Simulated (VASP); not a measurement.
# AlFe (Pm-3m) in VASP: relaxation of cell and atoms with PBEsol+U

Aim: the relaxation of cell and atoms of AlFe with PBEsol+U.

Program: VASP 6.6.1. These are calculated values, not measurements. Logs are shortened: lines on timing, memory, paths and dates and some standing lists are left out, and cuts for length are marked.

## Step 1: The cell of the first run

It takes space group Pm-3m (No. 221, cubic). The conventional cell has a = 2.934 Å, b = 2.934 Å, c = 2.934 Å, α = 90.00°, β = 90.00°, γ = 90.00°. Within 3.4 Å of Al (site symmetry m-3m) lie 8 Fe at 2.54 Å and 6 Al at 2.93 Å. Fe (site symmetry m-3m) has 8 Al at 2.54 Å and 6 Fe at 2.93 Å within 3.4 Å.

## Step 2: Relaxation of cell and atoms, PBEsol+U

INCAR

```
SYSTEM = AlFe
  ALGO = Normal
  EDIFF = 1E-7
  EDIFFG = -0.01
  ENCUT = 690
  GGA = PS
  GGA_COMPAT = .FALSE.
  IBRION = 2
  ISIF = 3
  ISMEAR = -1
  LASPH = .TRUE.
  LCHARG = .FALSE.
  LDAU = .TRUE.
  LDAUJ = 0 0
  LDAUL = -1 2
  LDAUPRINT = 1
  LDAUTYPE = 2
  LDAUU = 0 6
  LMAXMIX = 4
  LREAL = .FALSE.
  LWAVE = .FALSE.
  NELM = 200
  NELMIN = 4
  NSW = 60
  PREC = Accurate
  SIGMA = 0.1
```

KPOINTS

```
Automatic mesh
0
Gamma
  6 6 6
  0.5 0.5 0.5
```

POSCAR

```
AlFe
1.0
    2.9338220000      0.0000000000      0.0000000000
    0.0000000000      2.9338220000      0.0000000000
    0.0000000000      0.0000000000      2.9338220000
Al Fe
1 1
Direct
    0.0000000000      0.0000000000      0.0000000000
    0.5000000000      0.5000000000      0.5000000000
```

Potentials or basis: VASP PAW PBE potentials, release 64 (Al, Fe_sv).

Started as:

```console
$ cat potpaw_PBE.64/Al/POTCAR potpaw_PBE.64/Fe_sv/POTCAR > POTCAR
$ mpirun -np 1 vasp_std > vasp.out
```

OUTCAR:

```text
SYSTEM = AlFe
   EDIFF = 1E-7
   EDIFFG = -0.01
   ENCUT = 690
   GGA = PS
   IBRION = 2
   ISIF = 3
   ISMEAR = -1
   LASPH = .TRUE.
   LREAL = .FALSE.
   NELM = 200
   NELMIN = 4
   NSW = 60
   PREC = Accurate

 ion  position               nearest neighbor table
   1  0.000  0.000  0.000-   2 2.54   2 2.54   2 2.54   2 2.54   2 2.54   2 2.54   2 2.54   2 2.54

   2  0.500  0.500  0.500-   1 2.54   1 2.54   1 2.54   1 2.54   1 2.54   1 2.54   1 2.54   1 2.54

  LATTYP: Found a simple cubic cell.
 ALAT       =     2.9338220000

  Lattice vectors:

 A1 = (   2.9338220000,   0.0000000000,   0.0000000000)
 A2 = (   0.0000000000,   2.9338220000,   0.0000000000)
 A3 = (   0.0000000000,   0.0000000000,   2.9338220000)

Analysis of symmetry for initial positions (statically):
=====================================================================
 Subroutine PRICEL returns:
 Original cell was already a primitive cell.

 Routine SETGRP: Setting up the symmetry group for a
 simple cubic supercell.

 Subroutine GETGRP returns: Found 48 space group operations
 (whereof 48 operations were pure point group operations)
 out of a pool of 48 trial point group operations.

The static configuration has the point symmetry O_h .

Analysis of symmetry for dynamics (positions and initial velocities):
=====================================================================
 Subroutine PRICEL returns:
 Original cell was already a primitive cell.

 Routine SETGRP: Setting up the symmetry group for a
 simple cubic supercell.

 Subroutine GETGRP returns: Found 48 space group operations
 (whereof 48 operations were pure point group operations)
 out of a pool of 48 trial point group operations.

The dynamic configuration has the point symmetry O_h .

 Subroutine INISYM returns: Found 48 space group operations
 (whereof 48 operations are pure point group operations),
 and found     1 'primitive' translations

----------------------------------------------------------------------------------------

                                     Primitive cell

  volume of cell :      25.2523

  direct lattice vectors                    reciprocal lattice vectors
     2.933822000  0.000000000  0.000000000     0.340852308  0.000000000  0.000000000
     0.000000000  2.933822000  0.000000000     0.000000000  0.340852308  0.000000000
     0.000000000  0.000000000  2.933822000     0.000000000  0.000000000  0.340852308

  length of vectors
     2.933822000  2.933822000  2.933822000     0.340852308  0.340852308  0.340852308

  position of ions in fractional coordinates (direct lattice)
     0.000000000  0.000000000  0.000000000
     0.500000000  0.500000000  0.500000000

  ion indices of the primitive-cell ions
[... 115 lines left out ...]
 E-fermi :   9.9060     XC(G=0): -12.2266

 val. band max:        9.7569511134   @ k =   0.4167   0.2500   0.0833
 cond. band min:      10.1423008153   @ k =   0.4167   0.2500   0.2500
 fundamental gap:      0.3853497019
 Fermi energy:         9.9059582852

 k-point     1 :       0.0833    0.0833    0.0833
  band No.  band energies     occupation
      1     -75.5269      2.00000
      2     -41.7419      2.00000
      3     -41.7416      2.00000
      4     -41.7416      2.00000
      5       0.4053      2.00000
      6       8.8099      1.99997
      7       8.8100      1.99997
      8       8.9582      1.99985
      9       9.0768      1.99950
     10       9.0768      1.99950
     11      15.4127      0.00000
     12      15.4127      0.00000
     13      15.7708      0.00000
[... 207 lines left out ...]
  FREE ENERGIE OF THE ION-ELECTRON SYSTEM (eV)
  ---------------------------------------------------
  free  energy   TOTEN  =        -7.0020371670 eV

  energy  without entropy=       -6.9547145202  energy(sigma->0) =       -6.97837584

atom =   2  type =  2  l = 2

 onsite density matrix

spin component  1

  0.7465  0.0000 -0.0000  0.0000  0.0000
  0.0000  0.7465 -0.0000 -0.0000  0.0000
 -0.0000 -0.0000  0.3221 -0.0000  0.0000
  0.0000 -0.0000 -0.0000  0.7465 -0.0000
  0.0000  0.0000  0.0000 -0.0000  0.3221

spin component  2

  0.7465  0.0000 -0.0000  0.0000  0.0000
  0.0000  0.7465 -0.0000 -0.0000  0.0000
 -0.0000 -0.0000  0.3221 -0.0000  0.0000
  0.0000 -0.0000 -0.0000  0.7465 -0.0000
  0.0000  0.0000  0.0000 -0.0000  0.3221

 occupancies and eigenvectors

  o =  0.3221  v =  0.0000 -0.0000  0.3797  0.0000 -0.9251  0.0000  0.0000  0.0000  0.0000  0.0000      0.0000  0.0000  0.0000  0.0000  0.0000  0.0000  0.0000  0.0000  0.0000  0.0000
  o =  0.3221  v =  0.0000  0.0000  0.0000  0.0000  0.0000  0.0000 -0.0000  0.3797  0.0000 -0.9251      0.0000  0.0000  0.0000  0.0000  0.0000  0.0000  0.0000  0.0000  0.0000  0.0000
  o =  0.3221  v =  0.0000  0.0000  0.9251 -0.0000  0.3797  0.0000  0.0000  0.0000  0.0000  0.0000      0.0000  0.0000  0.0000  0.0000  0.0000  0.0000  0.0000  0.0000  0.0000  0.0000
  o =  0.3221  v =  0.0000  0.0000  0.0000  0.0000  0.0000  0.0000  0.0000  0.9251 -0.0000  0.3797      0.0000  0.0000  0.0000  0.0000  0.0000  0.0000  0.0000  0.0000  0.0000  0.0000
  o =  0.7465  v =  0.0000  0.0000  0.0000  0.0000  0.0000  0.0000 -0.4222  0.0000  0.9065  0.0000      0.0000  0.0000  0.0000  0.0000  0.0000  0.0000  0.0000  0.0000  0.0000  0.0000
  o =  0.7465  v =  0.0000 -0.4222  0.0000  0.9065  0.0000  0.0000  0.0000  0.0000  0.0000  0.0000      0.0000  0.0000  0.0000  0.0000  0.0000  0.0000  0.0000  0.0000  0.0000  0.0000
  o =  0.7465  v =  1.0000  0.0000  0.0000  0.0000  0.0000  0.0000  0.0000  0.0000  0.0000  0.0000      0.0000  0.0000  0.0000  0.0000  0.0000  0.0000  0.0000  0.0000  0.0000  0.0000
  o =  0.7465  v =  0.0000  0.0000  0.0000  0.0000  0.0000  1.0000  0.0000  0.0000  0.0000  0.0000      0.0000  0.0000  0.0000  0.0000  0.0000  0.0000  0.0000  0.0000  0.0000  0.0000
  o =  0.7465  v =  0.0000  0.0000  0.0000  0.0000  0.0000  0.0000 -0.9065  0.0000 -0.4222 -0.0000      0.0000  0.0000  0.0000  0.0000  0.0000  0.0000  0.0000  0.0000  0.0000  0.0000
  o =  0.7465  v =  0.0000 -0.9065  0.0000 -0.4222 -0.0000  0.0000  0.0000  0.0000  0.0000  0.0000      0.0000  0.0000  0.0000  0.0000  0.0000  0.0000  0.0000  0.0000  0.0000  0.0000

--------------------------------------- Ionic step        3  -------------------------------------------

 number of electron      19.0000010 magnetization

 Free energy of the ion-electron system (eV)
  ---------------------------------------------------
  ext. energy  EPLUGINS =         0.00000000
  ---------------------------------------------------
  free energy    TOTEN  =        -7.03958244 eV

  energy without entropy =       -6.99027268  energy(sigma->0) =       -7.01492756

 E-fermi :  10.7548     XC(G=0): -12.6043

 val. band max:       10.6383594999   @ k =   0.4167   0.2500   0.2500
 cond. band min:      10.9649935851   @ k =   0.4167   0.2500   0.2500
 fundamental gap:      0.3266340852
 Fermi energy:        10.7547847207

 k-point     1 :       0.0833    0.0833    0.0833
  band No.  band energies     occupation
      1     -74.5217      2.00000
      2     -40.7390      2.00000
      3     -40.7386      2.00000
      4     -40.7386      2.00000
      5       0.9851      2.00000
      6       9.5386      1.99999
      7       9.5386      1.99999
      8       9.9867      1.99908
      9      10.0666      1.99795
     10      10.0667      1.99795
     11      16.7654      0.00000
     12      16.7654      0.00000
     13      17.2303      0.00000
[... 171 lines left out ...]
  FREE ENERGIE OF THE ION-ELECTRON SYSTEM (eV)
  ---------------------------------------------------
  free  energy   TOTEN  =        -7.0395824399 eV

  energy  without entropy=       -6.9902726789  energy(sigma->0) =       -7.01492756

 reached required accuracy - stopping structural energy minimisation
```

CONTCAR:

```text
AlFe
   1.00000000000000
     2.8609671386545750    0.0000000000000000   -0.0000000000000000
    -0.0000000000000000    2.8609671386545750   -0.0000000000000000
     0.0000000000000000   -0.0000000000000000    2.8609671386545750
  Al              Fe
     1     1
Direct
     0.0000000000000000    0.0000000000000000    0.0000000000000000
     0.5000000000000000    0.5000000000000000    0.5000000000000000

  0.00000000E+00  0.00000000E+00  0.00000000E+00
  0.00000000E+00  0.00000000E+00  0.00000000E+00
```

Wall time 18 s (1 thread of AMD EPYC 7R13 (Zen 3), shared host); peak memory 0.13 GiB.

Results:

| Property | Result |
| --- | --- |
| Free energy | -7.0396 eV |
| Relaxed volume | 11.71 Å³/atom |
| Relaxed cell | a = 2.861 Å, b = 2.861 Å, c = 2.861 Å, α = 90.00°, β = 90.00°, γ = 90.00° |
| Space group after relaxing (to 0.1 Å) | Pm-3m (No. 221) |
| Energy gained by relaxing | 34.0 meV/atom |
| Ionic steps | 3 |
| Pressure after relaxing | -0.1 GPa |
| Band gap on the k mesh | zero (an odd number of electrons rules out a gap without spin polarisation) |

Step by step:
| step | energy change (eV) | largest force (eV/Å) | pressure (GPa) | volume (Å³) |
| --- | --- | --- | --- | --- |
| 1 | 0.0000 | 0.0000 | -11.17 | 25.25 |
| 2 | -0.0305 | 0.0000 | 10.17 | 22.17 |
| 3 | -0.0681 | 0.0000 | -0.06 | 23.42 |

Final structure:
```
Al Fe
1.0
     2.86097    0.00000    0.00000
     0.00000    2.86097    0.00000
     0.00000    0.00000    2.86097
Al Fe
1 1
Direct
  0.00000 0.00000 0.00000
  0.50000 0.50000 0.50000
```

Levels at points of the mesh, in eV from the Fermi level:
```tsv
k point	band 8	band 9	band 10	band 11	band 12	band 13
(0.08, 0.08, 0.08)	-0.77	-0.69	-0.69	6.01	6.01	6.48
```

Eigenvalues of the final occupation matrices:
```csv
site,spin,trace,eigenvalues
site 2 d,1,2.88,0.32 0.32 0.75 0.75 0.75
site 2 d,2,2.88,0.32 0.32 0.75 0.75 0.75
```

Caveat: the PAW data sets were made with another functional, which shifts forces and pressure a little; the run has no spin polarisation; U without spin polarisation on a metal has little footing; the U is typed as a test and isn't derived for this compound. Spin polarisation is off, so any magnetic state and its effect on volume and gap are missing.

The gap in the log of VASP goes by the Fermi energy; the results here count the filled bands.